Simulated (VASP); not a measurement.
# WS2 (P-6m2) in VASP: notebook, part 2 of 2

VASP 6.6.1. The steps go on from the part before.

## 3. Relaxation of cell and atoms, PBEsol+D3(BJ), target pressure 4 GPa, at which the enthalpy is minimised

This run uses another cell than the first one, of 16.67 Å³/atom, 1.381 times its volume.

INCAR

```
SYSTEM = WS2
PREC = Accurate
ENCUT = 600
EDIFF = 1E-6
ISMEAR = 0
SIGMA = 0.02
LREAL = .FALSE.
LASPH = .TRUE.
NELM = 100
ALGO = Normal
ISIF = 3
LWAVE = .FALSE.
LCHARG = .FALSE.
GGA = PS
IVDW = 12
IBRION = 2
NSW = 70
EDIFFG = -0.008
PSTRESS = 40.0
```

KPOINTS

```
Automatic mesh
0
G
  12 12 4
  0 0 0
```

POSCAR

```
WS2
1.0
    3.0249992674      0.0000000000      0.0000000000
   -1.5124996337      2.6197262120      0.0000000000
    0.0000000000      0.0000000000      6.3094915217
W S
1 2
Direct
    0.3333333333      0.6666666667      0.0000000000
    0.6666666667      0.3333333333      0.7571455868
    0.6666666667      0.3333333333      0.2428544132
```

Potentials or basis: VASP PAW PBE potentials, release 64 (W_sv, S).

The run is started by

```
$ cat potpaw_PBE.64/W_sv/POTCAR potpaw_PBE.64/S/POTCAR > POTCAR
$ mpirun -np 1 vasp_std > vasp.out
```

OUTCAR:

```text
SYSTEM = WS2
   PREC = Accurate
   ENCUT = 600
   EDIFF = 1E-6
   ISMEAR = 0
   LREAL = .FALSE.
   LASPH = .TRUE.
   NELM = 100
   ISIF = 3
   GGA = PS
   IVDW = 12
   IBRION = 2
   NSW = 70
   EDIFFG = -0.008
   PSTRESS = 40.0
 IVDW          = 12

 ion  position               nearest neighbor table
   1  0.333  0.667  0.000-   2 2.32   3 2.32   2 2.32   3 2.32   2 2.32   3 2.32
   2  0.667  0.333  0.757-   1 2.32   1 2.32   1 2.32
   3  0.667  0.333  0.243-   1 2.32   1 2.32   1 2.32

  LATTYP: Found a hexagonal cell.
 ALAT       =     3.0249992674
 C/A-ratio  =     2.0857828264

  Lattice vectors:

 A1 = (   3.0249992674,   0.0000000000,   0.0000000000)
 A2 = (  -1.5124996337,   2.6197262120,   0.0000000000)
 A3 = (   0.0000000000,   0.0000000000,   6.3094915217)

Analysis of symmetry for initial positions (statically):
=====================================================================
 Subroutine PRICEL returns:
 Original cell was already a primitive cell.
[... 388 lines left out ...]
--------------------------------------- Ionic step       17  -------------------------------------------

 number of electron      25.9999999 magnetization

 Free energy of the ion-electron system (eV)
  ---------------------------------------------------
  ext. energy  EPLUGINS =         0.00000000
  ---------------------------------------------------
  free energy    TOTEN  =       -25.10579867 eV

  energy without entropy =      -25.10579867  energy(sigma->0) =      -25.10579867

 E-fermi :   7.6977     XC(G=0): -11.1554

 val. band max:        7.6049006346   @ k =   0.0000   0.0000   0.5000
 cond. band min:       8.5377182876   @ k =   0.1667   0.1667   0.0000
 fundamental gap:      0.9328176529
 Fermi energy:         7.6977437281

 k-point     1 :       0.0000    0.0000    0.0000
  band No.  band energies     occupation
      1     -66.7534      2.00000
      2     -31.0990      2.00000
      3     -30.8178      2.00000
      4     -30.8178      2.00000
      5      -8.2041      2.00000
      6      -6.1884      2.00000
[... 457 lines left out ...]
      4     -30.8999      2.00000
      5      -6.4194      2.00000
      6      -5.7287      2.00000
[... 9 lines left out ...]
     16      11.0717      0.00000
     17      11.8164      0.00000

 [... further k-points ...]

------------------------ aborting loop because EDIFF is reached ----------------------------------------

 Edisp (eV)   -1.18093

 E8    (eV) :    -0.7651
[... 30 lines left out ...]
  energy  without entropy=      -26.2867271255  energy(sigma->0) =      -26.28672713

  enthalpy is  TOTEN    =       -24.9896453230 eV   P V=        1.2970818024

 reached required accuracy - stopping structural energy minimisation
```

OSZICAR:

```text
N       E                     dE             d eps       ncg     rms          rms(c)
DAV:   1     0.230740499150E+03    0.23074E+03   -0.16278E+04  2018   0.171E+03
DAV:   2    -0.147288753555E+02   -0.24547E+03   -0.24141E+03  2286   0.418E+02
DAV:   3    -0.258469464080E+02   -0.11118E+02   -0.11062E+02  2592   0.819E+01
DAV:   4    -0.260020253210E+02   -0.15508E+00   -0.15489E+00  2410   0.103E+01
[... 135 lines left out ...]
  16 F= -.24989641E+02 E0= -.24989641E+02  d E =-.889346E-05
       N       E                     dE             d eps       ncg     rms          rms(c)
DAV:   1    -0.251058021407E+02    0.33621E-03   -0.18075E-04  2046   0.121E-01    0.152E-02
DAV:   2    -0.251057992373E+02    0.29033E-05   -0.13751E-05  2037   0.330E-02    0.669E-03
DAV:   3    -0.251057986714E+02    0.56596E-06   -0.14264E-06  1128   0.813E-03
  17 F= -.24989645E+02 E0= -.24989645E+02  d E =-.471508E-05
```

CONTCAR:

```text
WS2
   1.00000000000000
     3.0853232532030206    0.0000000000000000    0.0000000000000000
    -1.5426616266015103    2.6719683161636367    0.0000000000000000
    -0.0000000000000000    0.0000000000000000    6.3021100263240735
  W               S
     1     2
Direct
     0.3333333332999970    0.6666666667000030    0.0000000000000000
     0.6666666667000030    0.3333333332999970    0.7499799157402407
     0.6666666667000030    0.3333333332999970    0.2500200842597591

  0.00000000E+00  0.00000000E+00  0.00000000E+00
  0.00000000E+00  0.00000000E+00  0.00000000E+00
  0.00000000E+00  0.00000000E+00  0.00000000E+00
```

Wall time 2.7 min (1 thread of Intel Xeon 6975P-C (Granite Rapids), shared host); peak memory 0.23 GiB.

What came out:

```
Free energy                                            : -26.2867 eV
Relaxed volume                                         : 17.32 Å³/atom
Relaxed cell                                           : a = 3.085 Å, b = 3.085 Å, c = 6.302 Å, α = 90.00°, β = 90.00°, γ = 120.00°
Space group after relaxing (to 0.05 Å)                 : P-6m2 (No. 187)
Energy change on relaxing (the enthalpy is what falls) : -66.4 meV/atom
Ionic steps                                            : 17
Pressure after relaxing                                : 3.9 GPa
Largest force after relaxing                           : 0.006 eV/Å
Band gap on the k mesh                                 : 0.93 eV, indirect (least direct gap 2.12 eV)
Dispersion energy per atom                             : -0.394 eV
```

Forces on the atoms (eV/Å):
```
W    0.000  0.000  0.000
S    0.000  0.000 -0.006
S    0.000  0.000  0.006
```

Step by step:
```tsv
step	energy change (eV)	largest force (eV/Å)	pressure (GPa)	volume (Å³)
1	0.0000	1.6784	17.67	50.00
2	0.5483	3.0737	-20.52	61.02
3	-0.2095	0.0748	2.93	52.75
4	-0.2054	0.0308	3.84	52.55
5	-0.2041	0.0584	4.06	52.50
6	-0.2101	0.1411	3.86	52.54
7	-0.2105	0.1607	3.81	52.55
8	-0.2092	0.0616	3.47	52.42
9	-0.2068	0.0341	3.16	52.29
10	-0.1995	0.0172	4.00	51.97
11	-0.1991	0.0199	4.02	51.95
12	-0.1982	0.0255	4.12	51.92
13	-0.1987	0.0227	4.09	51.94
14	-0.1989	0.0220	4.10	51.94
15	-0.1997	0.0007	3.91	51.98
16	-0.1993	0.0093	3.96	51.96
17	-0.1991	0.0059	3.94	51.95
```

Final structure:
```
W S
1.0
     3.08532    0.00000    0.00000
    -1.54266    2.67197    0.00000
     0.00000    0.00000    6.30211
W S
1 2
Direct
  0.33333 0.66667 0.00000
  0.66667 0.33333 0.74998
  0.66667 0.33333 0.25002
```

Caveat: the cell is relaxed towards a set pressure, so the enthalpy falls and the energy may rise; the PAW data sets were made with another functional, which shifts forces and pressure a little; spin-orbit coupling is left out, which moves the levels of the heavy elements.

## 4. Relaxation of cell and atoms, PBEsol+D3(BJ), target pressure 50 GPa, at which the enthalpy is minimised

This run uses another cell than the first one, of 13.86 Å³/atom, 1.148 times its volume.

INCAR

```
  PREC = Accurate
  ENCUT = 600
  EDIFF = 1E-6
  ISMEAR = 0
  SIGMA = 0.02
  LREAL = F
  LASPH = T
  NELM = 100
  ALGO = Normal
  ISIF = 3
  LWAVE = F
  LCHARG = F
  GGA = PS
  IVDW = 12
  IBRION = 2
  NSW = 70
  EDIFFG = -0.008
  PSTRESS = 500.0
```

KPOINTS

```
regular mesh
0
Gamma
  12 12 6
```

POSCAR

```
WS2
1.0
    2.8819421582      0.0000000000      0.0000000000
   -1.4409710791      2.4958351212      0.0000000000
    0.0000000000      0.0000000000      5.7793058583
W S
1 2
Direct
    0.3333333333      0.6666666667      0.0000000000
    0.6666666667      0.3333333333      0.7324402831
    0.6666666667      0.3333333333      0.2675597169
```

The run is started by

```
$ cat potpaw_PBE.64/W_sv/POTCAR potpaw_PBE.64/S/POTCAR > POTCAR
$ mpirun -np 1 vasp_std > vasp.out
```

Run time: 2.7 min. Hardware: 1 thread of Intel Xeon 6975P-C (Granite Rapids), shared host; peak memory 0.23 GiB.

Results (log left out):

```
Free energy                                            : -24.7644 eV
Relaxed volume                                         : 13.61 Å³/atom
Relaxed cell                                           : a = 2.861 Å, b = 2.861 Å, c = 5.761 Å, α = 90.00°, β = 90.00°, γ = 120.00°
Space group after relaxing (to 0.05 Å)                 : P-6m2 (No. 187)
Energy change on relaxing (the enthalpy is what falls) : +46.0 meV/atom
Ionic steps                                            : 15
Pressure after relaxing                                : 50.0 GPa
Largest force after relaxing                           : 0.004 eV/Å
Band gap on the k mesh                                 : zero (band 13 reaches 11.26 eV, above the bottom of band 14 at 11.22 eV)
Dispersion energy per atom                             : -0.506 eV
```

Forces on the atoms (eV/Å):
```
W    0.000  0.000  0.000
S    0.000  0.000 -0.004
S    0.000  0.000  0.004
```

Step by step:
```csv
step,energy change (eV),largest force (eV/Å),pressure (GPa),volume (Å³)
1,0.0000,1.6877,52.37,41.57
2,-0.2799,1.7545,29.35,42.81
3,-0.1942,0.3030,43.11,42.01
4,0.6095,0.3792,58.79,39.49
5,0.1358,0.0133,49.85,40.85
6,0.1430,0.0073,50.00,40.83
7,0.1490,0.0432,50.44,40.80
8,0.1476,0.0371,50.36,40.81
9,0.1062,0.0719,48.94,40.94
10,0.1366,0.0070,49.91,40.84
11,0.1382,0.0122,50.01,40.84
12,0.1377,0.0107,50.04,40.84
13,0.1371,0.0093,50.03,40.84
14,0.1369,0.0083,50.01,40.84
15,0.1381,0.0035,49.99,40.84
```

Final structure:
```
CELL_PARAMETERS angstrom
2.86094 0.00000 0.00000
-1.43047 2.47764 0.00000
0.00000 0.00000 5.76143
ATOMIC_POSITIONS crystal
W 0.33333 0.66667 0.00000
S 0.66667 0.33333 0.72286
S 0.66667 0.33333 0.27714
```

Levels at points of the mesh, in eV from the Fermi level:
```csv
k point,band 10,band 11,band 12,band 13,band 14,band 15,band 16,band 17
"(0.00, 0.00, 0.00)",-3.25,-1.57,-1.57,-1.33,2.75,2.75,3.38,3.38
"(0.50, 0.00, 0.00)",-4.13,-3.02,-1.93,-1.65,1.49,3.91,4.39,5.41
"(0.00, 0.00, 0.50)",-3.32,-1.73,-1.73,0.06,2.84,2.84,3.54,3.54
"(0.50, 0.00, 0.50)",-5.60,-4.34,-1.02,-0.57,2.29,3.92,3.99,4.01
```

Caveat: the cell is relaxed towards a set pressure, so the enthalpy falls and the energy may rise; the PAW data sets were made with another functional, which shifts forces and pressure a little; spin-orbit coupling is left out, which moves the levels of the heavy elements; pairwise dispersion overbinds metals, which lowers pressure and volume.

## 5. Relaxation of cell and atoms, PBEsol+D3(BJ), target pressure 25 GPa, at which the enthalpy is minimised

This run uses another cell than the first one, of 14.93 Å³/atom, 1.237 times its volume.

INCAR

```
SYSTEM = WS2
  PREC = Accurate
  ENCUT = 600
  EDIFF = 1E-7
  ISMEAR = 0
  SIGMA = 0.02
  LREAL = .FALSE.
  LASPH = .TRUE.
  NELM = 100
  ALGO = Normal
  ISIF = 3
  LWAVE = .FALSE.
  LCHARG = .FALSE.
  GGA = PS
  IVDW = 12
  IBRION = 2
  NSW = 70
  EDIFFG = -0.008
  PSTRESS = 250.0
```

KPOINTS

```
regular mesh
0
G
  12 12 6
  0 0 0
```

POSCAR

```
WS2
1.0
    2.9503544360      0.0000000000      0.0000000000
   -1.4751772180      2.5550818917      0.0000000000
    0.0000000000      0.0000000000      5.9404986998
W S
1 2
Direct
    0.3333333333      0.6666666667      0.0000000000
    0.6666666667      0.3333333333      0.7408702831
    0.6666666667      0.3333333333      0.2591297169
```

The run is started by

```
$ cat potpaw_PBE.64/W_sv/POTCAR potpaw_PBE.64/S/POTCAR > POTCAR
$ mpirun -np 1 vasp_std > vasp.out
```

Wall time 2.5 min (1 thread of Intel Xeon 6975P-C (Granite Rapids), shared host); peak memory 0.24 GiB.

Results (log left out):

- Free energy: -25.7306 eV
- Relaxed volume: 15.02 Å³/atom
- Relaxed cell: a = 2.961 Å, b = 2.961 Å, c = 5.937 Å, α = 90.00°, β = 90.00°, γ = 120.00°
- Space group after relaxing (to 0.05 Å): P-6m2 (No. 187)
- Energy change on relaxing (the enthalpy is what falls): -44.6 meV/atom
- Ionic steps: 10
- Pressure after relaxing: 25.0 GPa
- Largest force after relaxing: 0.007 eV/Å
- Band gap on the k mesh: 0.36 eV, indirect (least direct gap 1.35 eV)
- Dispersion energy per atom: -0.457 eV

Forces on the atoms (eV/Å):
```
W    0.000  0.000  0.000
S    0.000  0.000  0.007
S    0.000  0.000 -0.007
```

Step by step:
```
step  energy change (eV)  largest force (eV/Å)  pressure (GPa)  volume (Å³)
   1              0.0000                1.6636           34.19        44.78
   2             -0.3133                2.6035           -4.69        50.56
   3             -0.2729                0.3434           22.32        46.09
   4             -0.2593                0.4209           23.04        46.00
   5             -0.1595                0.1294           24.88        45.25
   6             -0.1258                0.0377           25.47        45.03
   7             -0.1511                0.1059           24.09        45.19
   8             -0.1411                0.0459           24.66        45.12
   9             -0.1219                0.0538           25.65        45.00
  10             -0.1339                0.0075           25.05        45.07
```

Final structure:
```xyz
3
Lattice="2.9608 0.0000 0.0000 -1.4804 2.5641 0.0000 0.0000 0.0000 5.9370" Properties=species:S:1:pos:R:3 pbc="T T T"
W     0.0000    1.7094    5.9370
S     1.4804    0.8547    4.3483
S     1.4804    0.8547    1.5887
```

Levels at points of the mesh, in eV from the valence-band top:
```csv
k point,band 10,band 11,band 12,band 13,band 14,band 15,band 16,band 17
"(0.00, 0.00, 0.00)",-2.55,-1.86,-1.86,-1.49,2.59,2.59,2.95,2.95
"(0.50, 0.00, 0.00)",-4.15,-2.62,-2.07,-1.75,1.92,3.25,4.24,4.98
"(0.00, 0.00, 0.50)",-3.40,-1.97,-1.97,0.00,2.59,2.59,3.12,3.12
"(0.50, 0.00, 0.50)",-4.91,-4.29,-1.34,-0.96,2.56,3.31,3.61,4.02
```

Caveat: the cell is relaxed towards a set pressure, so the enthalpy falls and the energy may rise; the PAW data sets were made with another functional, which shifts forces and pressure a little; spin-orbit coupling is left out, which moves the levels of the heavy elements.

## 6. Summary

```tsv
task	cell	k mesh	cutoff (eV)	smearing	gap on the mesh (eV)	pressure (GPa)	largest force (eV/Å)
single point	a = 2.746, b = 2.746, c = 5.545 Å, angles 90.0, 90.0, 120.0°, 3 atoms	18 × 18 × 8	520	gaussian 0.1 eV	none	91.0	0.03
relaxation of cell and atoms	relaxed to 4 GPa from a = 3.025, b = 3.025, c = 6.309 Å, angles 90.0, 90.0, 120.0°, 3 atoms	12 × 12 × 4	600	gaussian 0.02 eV	0.93	3.9	0.01
relaxation of cell and atoms	relaxed to 50 GPa from a = 2.882, b = 2.882, c = 5.779 Å, angles 90.0, 90.0, 120.0°, 3 atoms	12 × 12 × 6	600	gaussian 0.02 eV	none	50.0	-
relaxation of cell and atoms	relaxed to 25 GPa from a = 2.950, b = 2.950, c = 5.940 Å, angles 90.0, 90.0, 120.0°, 3 atoms	12 × 12 × 6	600	gaussian 0.02 eV	0.36	25.0	0.01
```

Alike in all rows: level PBEsol+D3(BJ); potentials or basis VASP PAW PBE potentials, release 64 (W_sv, S); no spin polarisation.

Caveats: the PAW data sets were made with another functional, which shifts forces and pressure a little; spin-orbit coupling is left out, which moves the levels of the heavy elements; the cell is relaxed towards a set pressure, so the enthalpy falls and the energy may rise (some runs); pairwise dispersion overbinds metals, which lowers pressure and volume (some runs).

Absolute energies hang on the potentials; compare differences alone.
